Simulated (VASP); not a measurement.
# Hg7F16 (a cell with a defect) in VASP: single point with PBE

Aim: the single point of Hg7F16 (a cell with a defect) with PBE.

Program: VASP 6.6.1. These are calculated values, not measurements. Logs are shortened: lines on timing, memory, paths and dates and some standing lists are left out, and cuts for length are marked.

## Step 1: The cell of the first run

The cell holds a defect, 23 atoms: a = 7.835 Å, b = 7.835 Å, c = 7.835 Å, α = 60.00°, β = 60.00°, γ = 60.00°.

## Step 2: Single point, PBE, collinear spin (atoms taken out, then relaxed in part)

Contents of INCAR:

```
SYSTEM = Hg7F16
PREC = Accurate
ENCUT = 520
EDIFF = 1E-6
ISMEAR = -1
SIGMA = 0.01
LREAL = Auto
LASPH = .TRUE.
NELM = 150
ALGO = Fast
ISIF = 2
LWAVE = .FALSE.
LCHARG = .FALSE.
ISPIN = 2
MAGMOM = 0 0 0 0 0 0 0 0.5 0.5 0.5 0 0.5 0 0 0 0 0 0 0.5 0 0.5 0.5 0.5
LORBIT = 11
GGA = PE
NBANDS = 119
```

Contents of KPOINTS:

```
regular mesh
0
G
  3 3 3
  0 0 0
```

Contents of POSCAR:

```
Hg7F16
1.0
    0.0000000000      5.5400000000      5.5400000000
    5.5400000000      0.0000000000      5.5400000000
    5.5400000000      5.5400000000      0.0000000000
Hg F
7 16
Direct
    0.0000000000      0.0000000000      0.5000000000
    0.0000000000      0.5000000000      0.0000000000
    0.0000000000      0.5000000000      0.5000000000
    0.5000000000      0.0000000000      0.0000000000
    0.5000000000      0.0000000000      0.5000000000
    0.5000000000      0.5000000000      0.0000000000
    0.5000000000      0.5000000000      0.5000000000
    0.1348093793      0.1348093793      0.1348093793
    0.1348093793      0.1348093793      0.5955718622
    0.1348093793      0.5955718622      0.1348093793
    0.1331773383      0.6222742206      0.6222742206
    0.5955718622      0.1348093793      0.1348093793
    0.6222742206      0.1331773383      0.6222742206
    0.6222742206      0.6222742206      0.1331773383
    0.6222742206      0.6222742206      0.6222742206
    0.3777257794      0.3777257794      0.3777257794
    0.3777257794      0.3777257794      0.8668226617
    0.3777257794      0.8668226617      0.3777257794
    0.4044281378      0.8651906207      0.8651906207
    0.8668226617      0.3777257794      0.3777257794
    0.8651906207      0.4044281378      0.8651906207
    0.8651906207      0.8651906207      0.4044281378
    0.8651906207      0.8651906207      0.8651906207
```

Potentials or basis: VASP PAW PBE potentials, release 64 (Hg, F).

On the command line:

```
$ cat potpaw_PBE.64/Hg/POTCAR potpaw_PBE.64/F/POTCAR > POTCAR
$ mpirun -np 1 vasp_std > vasp.out
```

OUTCAR:

```text
SYSTEM = Hg7F16
   PREC = Accurate
   ENCUT = 520
   EDIFF = 1E-6
   ISMEAR = -1
   LREAL = Auto
   LASPH = .TRUE.
   NELM = 150
   ISIF = 2
   ISPIN = 2
   LORBIT = 11
   GGA = PE

 ion  position               nearest neighbor table
   1  0.000  0.000  0.500-   8 2.34  23 2.34  22 2.34   9 2.34  18 2.42  20 2.42  11 2.42  13 2.42

   2  0.000  0.500  0.000-   8 2.34  23 2.34  21 2.34  10 2.34  17 2.42  20 2.42  11 2.42  14 2.42

   3  0.000  0.500  0.500-   9 2.34  10 2.34  21 2.34  22 2.34  15 2.42  16 2.42  11 2.42  20 2.42
[... 11 lines left out ...]
  10  0.135  0.596  0.135-   3 2.34   6 2.34   2 2.34
  11  0.133  0.622  0.622-   7 2.35   2 2.42   1 2.42   3 2.42
  12  0.596  0.135  0.135-   5 2.34   6 2.34   4 2.34
  13  0.622  0.133  0.622-   7 2.35   4 2.42   1 2.42   5 2.42
  14  0.622  0.622  0.133-   7 2.35   4 2.42   2 2.42   6 2.42
  15  0.622  0.622  0.622-   7 2.35   5 2.42   6 2.42   3 2.42
  16  0.378  0.378  0.378-   7 2.35   5 2.42   6 2.42   3 2.42
  17  0.378  0.378  0.867-   7 2.35   4 2.42   2 2.42   6 2.42
  18  0.378  0.867  0.378-   7 2.35   4 2.42   1 2.42   5 2.42
  19  0.404  0.865  0.865-   5 2.34   6 2.34   4 2.34
  20  0.867  0.378  0.378-   7 2.35   2 2.42   1 2.42   3 2.42
  21  0.865  0.404  0.865-   3 2.34   6 2.34   2 2.34
  22  0.865  0.865  0.404-   3 2.34   5 2.34   1 2.34
  23  0.865  0.865  0.865-   1 2.34   2 2.34   4 2.34

  LATTYP: Found a face centered cubic cell.
 ALAT       =    11.0800000000

  Lattice vectors:

 A1 = (   0.0000000000,   5.5400000000,   5.5400000000)
 A2 = (   5.5400000000,   0.0000000000,   5.5400000000)
 A3 = (   5.5400000000,   5.5400000000,   0.0000000000)

Analysis of symmetry for initial positions (statically):
=====================================================================
 Subroutine PRICEL returns:
 Original cell was already a primitive cell.

 Routine SETGRP: Setting up the symmetry group for a
 face centered cubic supercell.

 Subroutine GETGRP returns: Found 48 space group operations
 (whereof 48 operations were pure point group operations)
 out of a pool of 48 trial point group operations.

The static configuration has the point symmetry O_h .

Analysis of symmetry for dynamics (positions and initial velocities):
=====================================================================
 Subroutine PRICEL returns:
 Original cell was already a primitive cell.

 Routine SETGRP: Setting up the symmetry group for a
 face centered cubic supercell.

 Subroutine GETGRP returns: Found 48 space group operations
 (whereof 48 operations were pure point group operations)
 out of a pool of 48 trial point group operations.

The dynamic configuration has the point symmetry O_h .

Analysis of structural, dynamic, and magnetic symmetry:
=====================================================================
 Subroutine PRICEL returns:
 Original cell was already a primitive cell.

 Routine SETGRP: Setting up the symmetry group for a
 face centered cubic supercell.

 Subroutine GETGRP returns: Found 48 space group operations
 (whereof 48 operations were pure point group operations)
 out of a pool of 48 trial point group operations.

The overall configuration has the point symmetry O_h .

 Subroutine INISYM returns: Found 48 space group operations
 (whereof 48 operations are pure point group operations),
 and found     1 'primitive' translations

----------------------------------------------------------------------------------------

                                     Primitive cell

  volume of cell :     340.0629

  direct lattice vectors                    reciprocal lattice vectors
     0.000000000  5.540000000  5.540000000    -0.090252708  0.090252708  0.090252708
     5.540000000  0.000000000  5.540000000     0.090252708 -0.090252708  0.090252708
     5.540000000  5.540000000  0.000000000     0.090252708  0.090252708 -0.090252708

  length of vectors
     7.834743136  7.834743136  7.834743136     0.156322275  0.156322275  0.156322275

  position of ions in fractional coordinates (direct lattice)
     0.000000000  0.000000000  0.500000000
     0.000000000  0.500000000  0.000000000
     0.000000000  0.500000000  0.500000000
     0.500000000  0.000000000  0.000000000
     0.500000000  0.000000000  0.500000000
     0.500000000  0.500000000  0.000000000
[... 15 lines left out ...]
     0.865190621  0.865190621  0.404428138
     0.865190621  0.865190621  0.865190621

  ion indices of the primitive-cell ions
   primitive index   ion index
                 1           1
                 2           2
                 3           3
                 4           4
                 5           5
                 6           6
[... 15 lines left out ...]
                22          22
                23          23

----------------------------------------------------------------------------------------

 KPOINTS: regular mesh

Automatic generation of k-mesh.
 Grid dimensions read from file:
 generate k-points for:    3    3    3

 Generating k-lattice:

  Cartesian coordinates                     Fractional coordinates (reciprocal lattice)
    -0.030084236  0.030084236  0.030084236     0.333333333  0.000000000  0.000000000
     0.030084236 -0.030084236  0.030084236     0.000000000  0.333333333  0.000000000
     0.030084236  0.030084236 -0.030084236     0.000000000  0.000000000  0.333333333

  Length of vectors
     0.052107425  0.052107425  0.052107425

  Shift w.r.t. Gamma in fractional coordinates (k-lattice)
     0.000000000  0.000000000  0.000000000

 Subroutine IBZKPT returns following result:
 ===========================================

 Found      4 irreducible k-points:

 Following reciprocal coordinates:
            Coordinates               Weight
  0.000000  0.000000  0.000000      1.000000
  0.333333  0.000000  0.000000      8.000000
  0.333333  0.333333  0.000000      6.000000
 -0.333333  0.333333  0.000000     12.000000
   k-points           NKPTS =      4   k-points in BZ     NKDIM =      4   number of bands    NBANDS=    119
   number of dos      NEDOS =    301   number of ions     NIONS =     23
   total plane-waves  NPLWV = 216000
   dimension x,y,z NGX =    60 NGY =   60 NGZ =   60
   dimension x,y,z NGXF=   120 NGYF=  120 NGZF=  120
   ions per type =               7  16
   NGX,Y,Z   is equivalent  to a cutoff of  12.73, 12.73, 12.73 a.u.
   NGXF,Y,Z  is equivalent  to a cutoff of  25.46, 25.46, 25.46 a.u.
 SYSTEM =  Hg7F16
   PREC   = accura    normal or accurate (medium, high low for compatibility)
   ISTART =      0    job   : 0-new  1-cont  2-samecut
   ICHARG =      2    charge: 1-file 2-atom 10-const
   ISPIN  =      2    spin polarized calculation?
   LNONCOLLINEAR =      F non collinear calculations
   LSORBIT =      F    spin-orbit coupling
   LASPH  =      T    aspherical Exc in radial PAW
   ENCUT  =  520.0 eV  38.22 Ry    6.18 a.u.  14.57 14.57 14.57*2*pi/ulx,y,z
   NELM   =    150;   NELMIN=  2; NELMDL= -5     # of ELM steps
   EDIFF  = 0.1E-05   stopping-criterion for ELM
   LREAL  =      T    real-space projection
   EDIFFG = 0.1E-04   stopping-criterion for IOM
   NSW    =      0    number of steps for IOM
   IBRION =     -1    ionic relax: 0-MD 1-quasi-New 2-CG
   NFREE  =      0    steps in history (QN), initial steepest desc. (CG)
   ISIF   =      2    stress and relaxation
   ISYM   =      2    0-nonsym 1-usesym 2-fastsym
   POTIM  = 0.5000    time-step for ionic-motion
   TEBEG  =    0.0;   TEEND  =   0.0 temperature during run
   PSTRESS=    0.0 pullay stress
   NELECT =     196.0000    total number of electrons
   NUPDOWN=      -1.0000    fix difference up-down
   EMIN   =  10.00;   EMAX   =-10.00  energy-range for DOS
   EFERMI =   0.00;   METHOD = LEGACY
   ISMEAR =    -1;   SIGMA  =   0.01  broadening in eV -4-tet -1-fermi 0-gaus
   EFERMI_NEDOS =   21; number of points for ismear=-14 and -15
   IALGO  =     68    algorithm
   IMIX   =      4    mixing-type and parameters
     AMIX     =   0.40;   BMIX     =  1.00
     AMIX_MAG =   1.60;   BMIX_MAG =  1.00
  volume/ion in A,a.u.               =      14.79        99.78
  Fermi-wavevector in a.u.,A,eV,Ry     =   1.362408  2.574577 25.254519  1.856155
  Thomas-Fermi vector in A             =   2.488900
   LORBIT       =     11    0 simple, 1 ext, 2 COOP (PROOUT), +10 PAW based schemes
   GGA     = PE    functional components
   LHFCALC =     F    Hartree Fock is set to
   AEXX    =    0.0000 exact exchange contribution
   IVDW    =     0    specifies the selected vdW correction
   LEPSILON=     F    determine dielectric tensor
   LRPA    =     F    only Hartree local field effects (RPA)
 spin polarized calculation
 RMM-DIIS sequential band-by-band and
  energy-cutoff  :      520.00
  volume of cell :      340.06
 maximum number of plane-waves:      9257
 NGX is ok and might be reduce to    60
   NGX = 29   NGY = 29   NGZ = 29

 number of electron     195.9999993 magnetization       1.4207400

 Free energy of the ion-electron system (eV)
  ---------------------------------------------------
  ext. energy  EPLUGINS =         0.00000000
  ---------------------------------------------------
  free energy    TOTEN  =       -58.51788565 eV

  energy without entropy =      -58.51125336  energy(sigma->0) =      -58.51456950

 E-fermi :  -1.6544     XC(G=0):  -9.7396

 val. band max:       -1.6616773059   @ k =   0.0000   0.0000   0.0000
 cond. band min:      -1.6177977819   @ k =   0.0000   0.0000   0.0000
 fundamental gap:      0.0438795240
 Fermi energy:        -1.6543703163

 spin component 1

 k-point     1 :       0.0000    0.0000    0.0000
  band No.  band energies     occupation
      1     -22.7621      1.00000
      2     -22.3573      1.00000
      3     -22.3573      1.00000
      4     -22.3573      1.00000
      5     -22.3456      1.00000
      6     -22.3456      1.00000
[... 441 lines left out ...]
    109       7.9230      0.00000
    110       8.2476      0.00000
 Fermi energy:        -1.6543703163

 spin component 2

 k-point     1 :       0.0000    0.0000    0.0000
  band No.  band energies     occupation
      1     -22.6937      1.00000
      2     -22.2875      1.00000
      3     -22.2875      1.00000
      4     -22.2875      1.00000
      5     -22.2323      1.00000
      6     -22.2323      1.00000
[... 441 lines left out ...]
    109       7.9300      0.00000
    110       8.2635      0.00000
 [bands above 110 left out]

------------------------ aborting loop because EDIFF is reached ----------------------------------------

  FORCE on cell =-STRESS in cart. coord.  units (eV):
  Direction    XX          YY          ZZ          XY          YZ          ZX
  --------------------------------------------------------------------------------------
  -------------------------------------------------------------------------------------
  Total        8.4931010      8.4931010      8.4931010     -0.0000000      0.0000000      0.0000000
  in kB       40.0145174     40.0145174     40.0145174     -0.0000000      0.0000000      0.0000000
  external PRESSURE =      40.0145174 kB  Pullay stress =       0.0000000 kB

 VOLUME and BASIS-vectors are now :
 -----------------------------------------------------------------------------
  energy-cutoff  :      520.00
  volume of cell :      340.06
      direct lattice vectors                 reciprocal lattice vectors
     0.000000000  5.540000000  5.540000000    -0.090252708  0.090252708  0.090252708
     5.540000000  0.000000000  5.540000000     0.090252708 -0.090252708  0.090252708
     5.540000000  5.540000000  0.000000000     0.090252708  0.090252708 -0.090252708

 POSITION                                       TOTAL-FORCE (eV/Angst)
 -----------------------------------------------------------------------------------
      2.77000      2.77000      0.00000        -0.000000     -0.000000      0.000000
      2.77000      0.00000      2.77000        -0.000000     -0.000000      0.000000
      5.54000      2.77000      2.77000        -0.000000      0.000000      0.000000
      0.00000      2.77000      2.77000        -0.000000      0.000000      0.000000
      2.77000      5.54000      2.77000        -0.000000      0.000000      0.000000
      2.77000      2.77000      5.54000        -0.000000     -0.000000      0.000000
[... 15 lines left out ...]
      7.03369      7.03369      9.58631        -0.018117     -0.018117      0.018117
      9.58631      9.58631      9.58631         0.018117      0.018117      0.018117
 -----------------------------------------------------------------------------------
    total drift:                               -0.000000     -0.000000      0.000000

  FREE ENERGIE OF THE ION-ELECTRON SYSTEM (eV)
  ---------------------------------------------------
  free  energy   TOTEN  =       -58.5178856542 eV

  energy  without entropy=      -58.5112533554  energy(sigma->0) =      -58.51456950

 total charge

# of ion       s       p       d       tot
------------------------------------------
    1        0.388   0.239   9.513  10.139
    2        0.388   0.239   9.513  10.139
    3        0.388   0.239   9.513  10.139
    4        0.388   0.239   9.513  10.139
    5        0.388   0.239   9.513  10.139
    6        0.388   0.239   9.513  10.139
[... 15 lines left out ...]
   22        1.747   4.257   0.000   6.004
   23        1.747   4.257   0.000   6.004
--------------------------------------------------
tot         30.666  70.117  66.616 167.399

 magnetization (x)

# of ion       s       p       d       tot
------------------------------------------
    1       -0.006  -0.003   0.084   0.075
    2       -0.006  -0.003   0.084   0.075
    3       -0.006  -0.003   0.084   0.075
    4       -0.006  -0.003   0.084   0.075
    5       -0.006  -0.003   0.084   0.075
    6       -0.006  -0.003   0.084   0.075
[... 15 lines left out ...]
   22        0.001   0.134   0.000   0.135
   23        0.001   0.134   0.000   0.135
--------------------------------------------------
tot         -0.029   0.953   0.444   1.368
```

Wall time 8 min (1 thread of AMD EPYC 9R45 (Zen 5), shared host); peak memory 0.73 GiB.

Results:

```yaml
Free_energy: -58.5179 eV
Pressure: 4.0 GPa
Largest_force: 0.031 eV/Å
Net_moment: 1.42 μB per cell
Site_moments: Hg +0.07, -0.06 (each value once); F +0.14, -0.01 (each value once) μB
Valence_electrons_inside_the_program's_atomic_spheres: Hg 10.14, 10.19 (each value once); F 6.00, 6.04 (each value once)
```

Forces in eV/Å, atoms in the order of the input:
```
Hg   0.000  0.000  0.000
Hg   0.000  0.000  0.000
Hg   0.000  0.000  0.000
Hg   0.000  0.000  0.000
Hg   0.000  0.000  0.000
Hg   0.000  0.000  0.000
Hg   0.000  0.000  0.000
F   -0.018 -0.018 -0.018
F    0.018  0.018 -0.018
F    0.018 -0.018  0.018
F    0.014 -0.014 -0.014
F   -0.018  0.018  0.018
F   -0.014  0.014 -0.014
F   -0.014 -0.014  0.014
F    0.014  0.014  0.014
F   -0.014 -0.014 -0.014
F    0.014  0.014 -0.014
F    0.014 -0.014  0.014
F    0.018 -0.018 -0.018
F   -0.014  0.014  0.014
F   -0.018  0.018 -0.018
F   -0.018 -0.018  0.018
F    0.018  0.018  0.018
```

Caveat: the cell differs from its parent crystal (atoms taken out, then relaxed in part); spin-orbit coupling is left out, which moves the levels of the heavy elements.
